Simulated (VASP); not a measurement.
Input of a VASP 6.6.1 run:

INCAR

```
SYSTEM = Nb
PREC = Accurate ; ENCUT = 400
EDIFF = 1E-6 ; ISMEAR = 0
SIGMA = 0.1 ; LREAL = .FALSE.
LASPH = .TRUE. ; NELM = 120
ALGO = Normal ; ISIF = 2
LWAVE = .FALSE. ; LCHARG = .TRUE.
GGA = PS ; LELF = .TRUE.
LVHAR = .TRUE. ; NBANDS = 12
GGA_COMPAT = .FALSE.
```

KPOINTS

```
regular mesh
0
G
  8 8 8
  0 0 0
```

File POSCAR:

```
Nb
1.0
    3.9340000000      0.0000000000      0.0000000000
    0.0000000000      3.9340000000      0.0000000000
    0.0000000000      0.0000000000      3.9340000000
Nb
1
Direct
    0.0000000000      0.0000000000      0.0000000000
```

Potentials or basis: VASP PAW PBE potentials, release 64 (Nb_sv).

Run with:

```sh
$ cat potpaw_PBE.64/Nb_sv/POTCAR > POTCAR
$ mpirun -np 1 vasp_std > vasp.out
```

Task: Predict the pressure.

Result: -14.0 GPa.

Task: Estimate the band gap on the k mesh.

Result: Zero (an odd number of electrons rules out a gap without spin polarisation).

Caveat: the PAW data sets were made with another functional, which shifts forces and pressure a little.

Timing: the PBEsol single point behind this needed 10 s of wall time on one MPI rank of Intel Xeon (Emerald Rapids). The host was shared with other jobs.
